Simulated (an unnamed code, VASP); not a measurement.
In5Sb2As3: VASP beside the unnamed code

Contents of INCAR:

```
PREC = Accurate
ENCUT = 600
EDIFF = 1E-6
ISMEAR = 0
SIGMA = 0.1
LREAL = F
LASPH = T
NELM = 60
ALGO = Normal
ISIF = 3
LWAVE = F
LCHARG = F
GGA = PE
IBRION = 2
NSW = 90
EDIFFG = -0.04
```

File KPOINTS:

```
regular mesh
0
Gamma
  2 6 2
```

POSCAR

```
In5Sb2As3
1.0
    8.1865702400      0.0000000000      0.0000000000
    0.0000000000      3.0979619000      0.0000000000
   -2.4395327000      0.0000000000     10.2256677800
In Sb As
5 2 3
Direct
    0.8000000000      0.0000000000      0.7000000000
    0.6000000000      0.0000000000      0.9000000000
    0.4000000000      0.0000000000      0.1000000000
    0.2000000000      0.0000000000      0.3000000000
    0.0000000000      0.0000000000      0.5000000000
    0.3000000000      0.2500000000      0.7000000000
    0.7000000000      0.2500000000      0.3000000000
    0.5000000000      0.2500000000      0.5000000000
    0.1000000000      0.2500000000      0.9000000000
    0.9000000000      0.2500000000      0.1000000000
```

Input for the unnamed code:

```yaml
crystal:
  lattice:
    - [8.18657024, 0.0, 0.0]
    - [0.0, 3.0979619, 0.0]
    - [-2.4395327, 0.0, 10.22566778]
  atoms:
    - { symbol: In, position: [0.8, 0.0, 0.7] }
    - { symbol: In, position: [0.6, 0.0, 0.9] }
    - { symbol: In, position: [0.4, 0.0, 0.1] }
    - { symbol: In, position: [0.2, 0.0, 0.3] }
    - { symbol: In, position: [0.0, 0.0, 0.5] }
    - { symbol: Sb, position: [0.3, 0.25, 0.7] }
    - { symbol: Sb, position: [0.7, 0.25, 0.3] }
    - { symbol: As, position: [0.5, 0.25, 0.5] }
    - { symbol: As, position: [0.1, 0.25, 0.9] }
    - { symbol: As, position: [0.9, 0.25, 0.1] }
basis:
  ecutwfc: 420
kpoints:
  mp_grid: { grid: [2, 6, 2] }
hamiltonian:
  xc: pbe
scf:
  occupations: { method: gaussian, width: 0.1 }
  lower_state_search: "off"
output:
  forces: true
  stress: true
  eigenvalues: true
relax:
  adjacent_minimum: "off"
  f_tol: 0.04
  max_steps: 70
  cell: { stress_tol: 0.4 }
```

Alike in both runs: task relaxation of cell and atoms; functional PBE; k mesh 2 × 6 × 2; occupations gaussian, width 0.1 eV; no spin polarisation.

|  | VASP | unnamed code |
| --- | --- | --- |
| version | VASP 6.6.1 | unnamed code |
| potentials or method | VASP PAW PBE potentials, release 64 (In_d, Sb, As) | scalar-relativistic, plane waves, PAW |
| plane-wave cutoff (eV) | 600 | 420 |
| valence electrons in the cell | 90 | 140 |

VASP gave:

```
gap on the k mesh at the Fermi level, each at its own relaxed structure (eV)  : none
relaxed volume (Å³/atom)                                                      : 27.09
relaxed length of the cell vector where the two differ most in proportion (Å) : 8.901
```

Problem. Which values does the unnamed code return?

Solution. gap on the k mesh at the Fermi level, each at its own relaxed structure (eV): none; relaxed volume (Å³/atom): 27.01; relaxed length of the cell vector where the two differ most in proportion (Å): 8.869.

A gap of «none» marks a metal or a gap that the smearing closes. VASP's potentials hold 90 valence electrons a cell and the unnamed code's 140, so a difference there can come from the potentials and not from the codes.

The k mesh is coarse, so the values compare programs but aren't converged. Neither program's run includes spin-orbit coupling.

How long it took:

|  | VASP | unnamed code |
| --- | --- | --- |
| wall time | not given | 267 s |
| run on | 1 core | 4 threads |
| processor | Intel Xeon 6975P-C (Granite Rapids) | Arm Neoverse N1 |
| launch command | `mpirun -np 1 vasp_std > vasp.out` | `dft run input.yaml --threads 4 --pin off --max-ram 8192MiB --backend cpu --events-out ev --progress --plain --runs-dir out` |

Each run was timed once on a shared host, so it is rough. The unnamed code's time covers its whole relaxation, of 15 steps. The unnamed code was a development build.
